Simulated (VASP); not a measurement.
Here is a VASP 6.6.1 calculation.

File INCAR:

```
SYSTEM = GaSb
PREC = Accurate
ENCUT = 500
EDIFF = 1E-6
ISMEAR = 0
SIGMA = 0.1
LREAL = .FALSE.
LASPH = .TRUE.
NELM = 120
ALGO = Normal
ISIF = 2
LWAVE = .FALSE.
LCHARG = .TRUE.
GGA = PE
LELF = .TRUE.
LVHAR = .TRUE.
NBANDS = 16
GGA_COMPAT = .FALSE.
```

The input KPOINTS:

```
Automatic mesh
0
G
  12 12 12
  0 0 0
```

The input POSCAR:

```
GaSb
1.0
    0.0000000000      3.1815159447      3.1815159447
    3.1815159447      0.0000000000      3.1815159447
    3.1815159447      3.1815159447      0.0000000000
Ga Sb
1 1
Direct
    0.2500000000      0.2500000000      0.2500000000
    0.0000000000      0.0000000000      0.0000000000
```

Potentials or basis: VASP PAW PBE potentials, release 64 (Ga_d, Sb).

Command:

```bash
$ cat potpaw_PBE.64/Ga_d/POTCAR potpaw_PBE.64/Sb/POTCAR > POTCAR
$ mpirun -np 1 vasp_std > vasp.out
```

Task: Estimate the band gap on the k mesh.

Result: Zero (filled and empty bands touch).

Task: What does it give for the pressure?

Result: -2.6 GPa.

Caveat: the cell differs from its parent crystal (Bi replaced by Sb, lengths x 0.980, strained); spin-orbit coupling is left out, which moves the levels of the heavy elements.

The PBE single point behind this (2 atoms in its input) took 78 s of wall time on one MPI rank of Intel Xeon Platinum 8375C (Ice Lake). The host was shared, so the time is rough.
